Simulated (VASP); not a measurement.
# TiO2 (I4_1/amd) in VASP: single point with LDA

Aim: the single point of TiO2 with LDA.

Program: VASP 6.6.1. These are calculated values, not measurements. Logs are shortened: lines on timing, memory, paths and dates and some standing lists are left out, and cuts for length are marked.

**1. The cell of the first run**

The structure is tetragonal, space group I4_1/amd (No. 141). The conventional cell has a = 3.780 Å, b = 3.780 Å, c = 9.560 Å, α = 90.00°, β = 90.00°, γ = 90.00°. Ti (site symmetry -4m2) has 6 O at 1.93 to 1.99 Å within 2.6 Å. O (site symmetry 2mm) has 3 Ti at 1.93 to 1.99 Å and 2 O at 2.47 Å within 2.6 Å.

**2. Single point, LDA**

File INCAR:

```
PREC = Accurate
ENCUT = 600
EDIFF = 1E-6
ISMEAR = 0
SIGMA = 0.1
LREAL = False
LASPH = True
NELM = 120
ALGO = Normal
ISIF = 2
LWAVE = False
LCHARG = False
NBANDS = 33
GGA_COMPAT = False
```

File KPOINTS:

```
Automatic mesh
0
Gamma
  6 6 6
```

File POSCAR:

```
TiO2
1.0
   -1.8900000000      1.8900000000      4.7800000000
    1.8900000000     -1.8900000000      4.7800000000
    1.8900000000      1.8900000000     -4.7800000000
Ti O
2 4
Direct
    0.0000000000      0.0000000000      0.0000000000
    0.7500000000      0.2500000000      0.5000000000
    0.2080000000      0.2080000000      0.0000000000
    0.9580000000      0.4580000000      0.5000000000
    0.5420000000      0.0420000000      0.5000000000
    0.7920000000      0.7920000000      0.0000000000
```

Potentials or basis: VASP PAW LDA potentials, release 64 (Ti_sv, O).

On the command line:

```sh
$ cat potpaw_LDA.64/Ti_sv/POTCAR potpaw_LDA.64/O/POTCAR > POTCAR
$ mpirun -np 1 vasp_std > vasp.out
```

OUTCAR:

```text
PREC = Accurate
   ENCUT = 600
   EDIFF = 1E-6
   ISMEAR = 0
   LREAL = False
   LASPH = True
   NELM = 120
   ISIF = 2

 ion  position               nearest neighbor table
   1  0.000  0.000  0.000-   5 1.93   4 1.93   5 1.93   4 1.93   3 1.99   6 1.99
   2  0.750  0.250  0.500-   6 1.93   3 1.93   6 1.93   3 1.93   4 1.99   5 1.99
   3  0.208  0.208  0.000-   2 1.93   2 1.93   1 1.99
   4  0.958  0.458  0.500-   1 1.93   1 1.93   2 1.99
   5  0.542  0.042  0.500-   1 1.93   1 1.93   2 1.99
   6  0.792  0.792  0.000-   2 1.93   2 1.93   1 1.99

  LATTYP: Found a body centered tetragonal cell.
 ALAT       =     3.7800000000
 C/A-ratio  =     2.5291005291

  Lattice vectors:

 A1 = (  -1.8900000000,   1.8900000000,   4.7800000000)
 A2 = (   1.8900000000,  -1.8900000000,   4.7800000000)
 A3 = (   1.8900000000,   1.8900000000,  -4.7800000000)

Analysis of symmetry for initial positions (statically):
=====================================================================
 Subroutine PRICEL returns:
 Original cell was already a primitive cell.

 Routine SETGRP: Setting up the symmetry group for a
 body centered tetragonal supercell.

 Subroutine GETGRP returns: Found 16 space group operations
 (whereof  8 operations were pure point group operations)
 out of a pool of 16 trial point group operations.

The static configuration has the point symmetry D_2d.
 The point group associated with its full space group is D_4h.

Analysis of symmetry for dynamics (positions and initial velocities):
=====================================================================
 Subroutine PRICEL returns:
 Original cell was already a primitive cell.

 Routine SETGRP: Setting up the symmetry group for a
 body centered tetragonal supercell.

 Subroutine GETGRP returns: Found 16 space group operations
 (whereof  8 operations were pure point group operations)
 out of a pool of 16 trial point group operations.

The dynamic configuration has the point symmetry D_2d.
 The point group associated with its full space group is D_4h.

 Subroutine INISYM returns: Found 16 space group operations
 (whereof  8 operations are pure point group operations),
 and found     1 'primitive' translations

----------------------------------------------------------------------------------------

                                     Primitive cell

  volume of cell :      68.2986

  direct lattice vectors                    reciprocal lattice vectors
    -1.890000000  1.890000000  4.780000000     0.000000000  0.264550265  0.104602510
     1.890000000 -1.890000000  4.780000000     0.264550265  0.000000000  0.104602510
     1.890000000  1.890000000 -4.780000000     0.264550265  0.264550265  0.000000000

  length of vectors
     5.476550009  5.476550009  5.476550009     0.284479398  0.284479398  0.374130572

  position of ions in fractional coordinates (direct lattice)
     0.000000000  0.000000000  0.000000000
     0.750000000  0.250000000  0.500000000
     0.208000000  0.208000000  0.000000000
     0.958000000  0.458000000  0.500000000
     0.542000000  0.042000000  0.500000000
     0.792000000  0.792000000  0.000000000

  ion indices of the primitive-cell ions
   primitive index   ion index
                 1           1
                 2           2
                 3           3
                 4           4
                 5           5
                 6           6

----------------------------------------------------------------------------------------

 KPOINTS: Automatic mesh

Automatic generation of k-mesh.
 Grid dimensions read from file:
 generate k-points for:    6    6    6

 Generating k-lattice:

  Cartesian coordinates                     Fractional coordinates (reciprocal lattice)
     0.000000000  0.044091711  0.017433752     0.166666667  0.000000000  0.000000000
     0.044091711  0.000000000  0.017433752     0.000000000  0.166666667  0.000000000
     0.044091711  0.044091711  0.000000000     0.000000000  0.000000000  0.166666667

  Length of vectors
     0.047413233  0.047413233  0.062355095

  Shift w.r.t. Gamma in fractional coordinates (k-lattice)
     0.000000000  0.000000000  0.000000000

 Subroutine IBZKPT returns following result:
 ===========================================

 Found     30 irreducible k-points:

 Following reciprocal coordinates:
            Coordinates               Weight
  0.000000  0.000000  0.000000      1.000000
  0.166667 -0.000000  0.000000      8.000000
  0.333333 -0.000000  0.000000      8.000000
  0.500000 -0.000000  0.000000      4.000000
  0.166667  0.166667  0.000000      8.000000
  0.333333  0.166667  0.000000     16.000000
[... 16 lines left out ...]
 -0.333333 -0.333333  0.166667      8.000000
 -0.166667 -0.333333  0.166667      8.000000
 [... further k-points ...]
   k-points           NKPTS =     30   k-points in BZ     NKDIM =     30   number of bands    NBANDS=     33
   number of dos      NEDOS =    301   number of ions     NIONS =      6
   total plane-waves  NPLWV = 110592
   dimension x,y,z NGX =    48 NGY =   48 NGZ =   48
   dimension x,y,z NGXF=    96 NGYF=   96 NGZF=   96
   ions per type =               2   4
   NGX,Y,Z   is equivalent  to a cutoff of  14.57, 14.57, 14.57 a.u.
   NGXF,Y,Z  is equivalent  to a cutoff of  29.14, 29.14, 29.14 a.u.
 SYSTEM =  unknown system
   PREC   = accura    normal or accurate (medium, high low for compatibility)
   ISTART =      0    job   : 0-new  1-cont  2-samecut
   ICHARG =      2    charge: 1-file 2-atom 10-const
   ISPIN  =      1    spin polarized calculation?
   LNONCOLLINEAR =      F non collinear calculations
   LSORBIT =      F    spin-orbit coupling
   LASPH  =      T    aspherical Exc in radial PAW
   ENCUT  =  600.0 eV  44.10 Ry    6.64 a.u.  10.94 10.94 10.94*2*pi/ulx,y,z
   NELM   =    120;   NELMIN=  2; NELMDL= -5     # of ELM steps
   EDIFF  = 0.1E-05   stopping-criterion for ELM
   LREAL  =      F    real-space projection
   EDIFFG = 0.1E-04   stopping-criterion for IOM
   NSW    =      0    number of steps for IOM
   IBRION =     -1    ionic relax: 0-MD 1-quasi-New 2-CG
   NFREE  =      0    steps in history (QN), initial steepest desc. (CG)
   ISIF   =      2    stress and relaxation
   ISYM   =      2    0-nonsym 1-usesym 2-fastsym
   POTIM  = 0.5000    time-step for ionic-motion
   TEBEG  =    0.0;   TEEND  =   0.0 temperature during run
   PSTRESS=    0.0 pullay stress
   NELECT =      48.0000    total number of electrons
   NUPDOWN=      -1.0000    fix difference up-down
   EMIN   =  10.00;   EMAX   =-10.00  energy-range for DOS
   EFERMI =   0.00;   METHOD = LEGACY
   ISMEAR =     0;   SIGMA  =   0.10  broadening in eV -4-tet -1-fermi 0-gaus
   EFERMI_NEDOS =   21; number of points for ismear=-14 and -15
   IALGO  =     38    algorithm
   IMIX   =      4    mixing-type and parameters
     AMIX     =   0.40;   BMIX     =  1.00
     AMIX_MAG =   1.60;   BMIX_MAG =  1.00
  volume/ion in A,a.u.               =      11.38        76.82
  Fermi-wavevector in a.u.,A,eV,Ry     =   1.455520  2.750533 28.824453  2.118538
  Thomas-Fermi vector in A             =   2.572545
   LORBIT       =      0    0 simple, 1 ext, 2 COOP (PROOUT), +10 PAW based schemes
   GGA     = CA    functional components
   LHFCALC =     F    Hartree Fock is set to
   AEXX    =    0.0000 exact exchange contribution
   IVDW    =     0    specifies the selected vdW correction
   LEPSILON=     F    determine dielectric tensor
   LRPA    =     F    only Hartree local field effects (RPA)
 non-spin polarized calculation
 Gauss-broadening in eV      SIGMA  =   0.10
  energy-cutoff  :      600.00
  volume of cell :       68.30
 maximum number of plane-waves:      2299
 NGX is ok and might be reduce to    48
   NGX = 21   NGY = 21   NGZ = 21

 number of electron      47.9999997 magnetization

 Free energy of the ion-electron system (eV)
  ---------------------------------------------------
  ext. energy  EPLUGINS =         0.00000000
  ---------------------------------------------------
  free energy    TOTEN  =       -58.81331788 eV

  energy without entropy =      -58.81331788  energy(sigma->0) =      -58.81331788

 E-fermi :   3.5108     XC(G=0): -11.3306

 val. band max:        3.0336738958   @ k =   0.5000   0.5000   0.0000
 cond. band min:       5.0740049604   @ k =   0.0000   0.0000   0.0000
 fundamental gap:      2.0403310646
 Fermi energy:         3.5107998860

 k-point     1 :       0.0000    0.0000    0.0000
  band No.  band energies     occupation
      1     -52.6007      2.00000
      2     -52.5374      2.00000
      3     -29.4754      2.00000
      4     -29.2284      2.00000
      5     -29.2284      2.00000
      6     -29.1553      2.00000
[... 25 lines left out ...]
     32       8.3710      0.00000
     33       8.4233      0.00000

 k-point     2 :       0.1667   -0.0000    0.0000
  band No.  band energies     occupation
      1     -52.5969      2.00000
      2     -52.5399      2.00000
      3     -29.4677      2.00000
      4     -29.2627      2.00000
      5     -29.2309      2.00000
      6     -29.1692      2.00000
[... 25 lines left out ...]
     32       8.6943      0.00000
     33       9.0022      0.00000

 k-point     3 :       0.3333   -0.0000    0.0000
  band No.  band energies     occupation
      1     -52.5881      2.00000
      2     -52.5463      2.00000
      3     -29.4526      2.00000
      4     -29.3284      2.00000
      5     -29.2352      2.00000
      6     -29.1891      2.00000
[... 25 lines left out ...]
     32       9.0526      0.00000
     33       9.4659      0.00000

 k-point     4 :       0.5000   -0.0000    0.0000
  band No.  band energies     occupation
      1     -52.5824      2.00000
      2     -52.5508      2.00000
      3     -29.4440      2.00000
      4     -29.3630      2.00000
      5     -29.2370      2.00000
      6     -29.1932      2.00000
[... 25 lines left out ...]
     32       9.1544      0.00000
     33       9.6138      0.00000

 k-point     5 :       0.1667    0.1667    0.0000
  band No.  band energies     occupation
      1     -52.5915      2.00000
      2     -52.5441      2.00000
      3     -29.4503      2.00000
      4     -29.2856      2.00000
      5     -29.2510      2.00000
      6     -29.1778      2.00000
[... 604 lines left out ...]
 k-point    22 :      -0.1667    0.5000    0.1667
  band No.  band energies     occupation
      1     -52.5809      2.00000
      2     -52.5535      2.00000
      3     -29.4178      2.00000
      4     -29.3386      2.00000
      5     -29.2413      2.00000
      6     -29.1907      2.00000
[... 25 lines left out ...]
     32       9.0853      0.00000
     33       9.2739      0.00000

 k-point    23 :      -0.3333   -0.3333    0.1667
  band No.  band energies     occupation
      1     -52.5815      2.00000
      2     -52.5542      2.00000
      3     -29.3944      2.00000
      4     -29.3055      2.00000
      5     -29.2566      2.00000
      6     -29.1874      2.00000
[... 25 lines left out ...]
     32       9.0675      0.00000
     33       9.5034      0.00000

 k-point    24 :      -0.1667   -0.3333    0.1667
  band No.  band energies     occupation
      1     -52.5894      2.00000
      2     -52.5475      2.00000
      3     -29.4220      2.00000
      4     -29.2776      2.00000
      5     -29.2409      2.00000
      6     -29.1619      2.00000
[... 25 lines left out ...]
     32       8.8199      0.00000
     33       8.8924      0.00000

 [... further k-points ...]

------------------------ aborting loop because EDIFF is reached ----------------------------------------

  FORCE on cell =-STRESS in cart. coord.  units (eV):
  Direction    XX          YY          ZZ          XY          YZ          ZX
  --------------------------------------------------------------------------------------
  -------------------------------------------------------------------------------------
  Total       -2.6485116     -2.6485116     -2.7927608      0.0000000     -0.0000000      0.0000000
  in kB      -62.1299437    -62.1299437    -65.5138044      0.0000000     -0.0000000      0.0000000
  external PRESSURE =     -63.2578973 kB  Pullay stress =       0.0000000 kB

 VOLUME and BASIS-vectors are now :
 -----------------------------------------------------------------------------
  energy-cutoff  :      600.00
  volume of cell :       68.30
      direct lattice vectors                 reciprocal lattice vectors
    -1.890000000  1.890000000  4.780000000     0.000000000  0.264550265  0.104602510
     1.890000000 -1.890000000  4.780000000     0.264550265  0.000000000  0.104602510
     1.890000000  1.890000000 -4.780000000     0.264550265  0.264550265  0.000000000

 POSITION                                       TOTAL-FORCE (eV/Angst)
 -----------------------------------------------------------------------------------
      0.00000      0.00000      0.00000         0.000000      0.000000      0.000000
     -0.00000      1.89000      2.39000         0.000000      0.000000      0.000000
      0.00000      0.00000      1.98848         0.000000     -0.000000     -0.161220
      0.00000      1.89000      4.37848        -0.000000      0.000000     -0.161220
      0.00000      1.89000      0.40152        -0.000000      0.000000      0.161220
      0.00000      0.00000      7.57152         0.000000     -0.000000      0.161220
 -----------------------------------------------------------------------------------
    total drift:                                0.000000     -0.000000     -0.000000

  FREE ENERGIE OF THE ION-ELECTRON SYSTEM (eV)
  ---------------------------------------------------
  free  energy   TOTEN  =       -58.8133178780 eV

  energy  without entropy=      -58.8133178780  energy(sigma->0) =      -58.81331788
```

It took 2.7 min on 1 thread of Intel Xeon (Emerald Rapids), shared host; peak memory 0.29 GiB.

Results:

```
Free energy            : -58.8133 eV
Pressure               : -6.3 GPa
Largest force          : 0.161 eV/Å
Band gap on the k mesh : 2.04 eV (least direct gap 2.36 eV)
```

Forces in eV/Å, atoms in the order of the input:
```
Ti   0.000  0.000  0.000
Ti   0.000  0.000  0.000
O    0.000  0.000 -0.161
O    0.000  0.000 -0.161
O    0.000  0.000  0.161
O    0.000  0.000  0.161
```

Levels at points of the mesh, in eV from the valence-band top:
| k point | band 20 | band 21 | band 22 | band 23 | band 24 | band 25 | band 26 | band 27 | band 28 | band 29 |
| --- | --- | --- | --- | --- | --- | --- | --- | --- | --- | --- |
| (0.00, 0.00, 0.00) | -0.76 | -0.76 | -0.75 | -0.44 | -0.44 | 2.04 | 2.79 | 3.95 | 3.95 | 3.99 |
| (0.50, 0.00, 0.00) | -1.97 | -1.95 | -0.94 | -0.83 | -0.61 | 3.19 | 3.51 | 3.53 | 3.62 | 4.28 |
| (0.50, 0.50, 0.00) | -2.64 | -2.08 | -2.08 | 0.00 | 0.00 | 3.29 | 3.29 | 3.79 | 3.79 | 4.90 |
| (0.50, 0.50, 0.50) | -1.34 | -1.25 | -1.25 | -0.09 | -0.09 | 2.40 | 2.40 | 3.73 | 3.73 | 4.22 |

Caveat: the cell stands under tension.
